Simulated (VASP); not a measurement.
## Fe: single point with PBE

Crystal: Fe.

```xyz
1
Lattice="-1.4157 1.4157 1.4157 1.4157 -1.4157 1.4157 1.4157 1.4157 -1.4157" Properties=species:S:1:pos:R:3 pbc="T T T"
Fe    0.0000    0.0000    0.0000
```

```
Program                : VASP 6.6.1
Task                   : single point
Functional             : PBE
Potentials or basis    : VASP PAW PBE potentials, release 64 (Fe)
Cutoff                 : 600 eV
k mesh                 : 20 × 20 × 20
Occupations            : gaussian, width 0.1 eV
Spin                   : collinear spin, ferromagnetic start
Starting moments       : [2.25] μB
Dipole correction      : no
Further INCAR settings : ALGO = Normal; EDIFF = 1e-06; NBANDS = 14
```

| Quantity | Value |
| --- | --- |
| Pressure | 0.1 GPa |
| Net moment | 2.20 μB per cell |
| Site moments | Fe +2.19 μB |
| Valence electrons inside the program's atomic spheres | Fe 7.27 |

Levels at points of the mesh, in eV from the Fermi level:
Spin up:
| k point | band 1 | band 2 | band 3 | band 4 | band 5 | band 6 | band 7 | band 8 | band 9 | band 10 |
| --- | --- | --- | --- | --- | --- | --- | --- | --- | --- | --- |
| (0.00, 0.00, 0.00) | -8.43 | -2.31 | -2.31 | -2.31 | -1.09 | -1.09 | 25.04 | 25.04 | 25.04 | 30.13 |
| (0.50, 0.00, 0.00) | -4.93 | -3.39 | -1.03 | -0.90 | 0.39 | 0.52 | 7.37 | 18.38 | 20.24 | 23.51 |
| (0.50, 0.50, 0.50) | -4.85 | -4.85 | 0.12 | 0.12 | 0.12 | 9.95 | 9.95 | 9.95 | 15.66 | 15.66 |
Spin down:
| k point | band 1 | band 2 | band 3 | band 4 | band 5 | band 6 | band 7 |
| --- | --- | --- | --- | --- | --- | --- | --- |
| (0.00, 0.00, 0.00) | -8.27 | -0.39 | -0.39 | -0.39 | 1.66 | 1.66 | 24.78 |
| (0.50, 0.00, 0.00) | -3.64 | -1.67 | 0.63 | 1.52 | 1.92 | 2.61 | 8.74 |
| (0.50, 0.50, 0.50) | -3.03 | -3.03 | 2.30 | 2.30 | 2.30 | 10.22 | 10.22 |

Run time: 75 s on 1 thread of Intel(R) Xeon(R) Processor (Emerald Rapids) (shared host), peak memory 0.19 GiB.
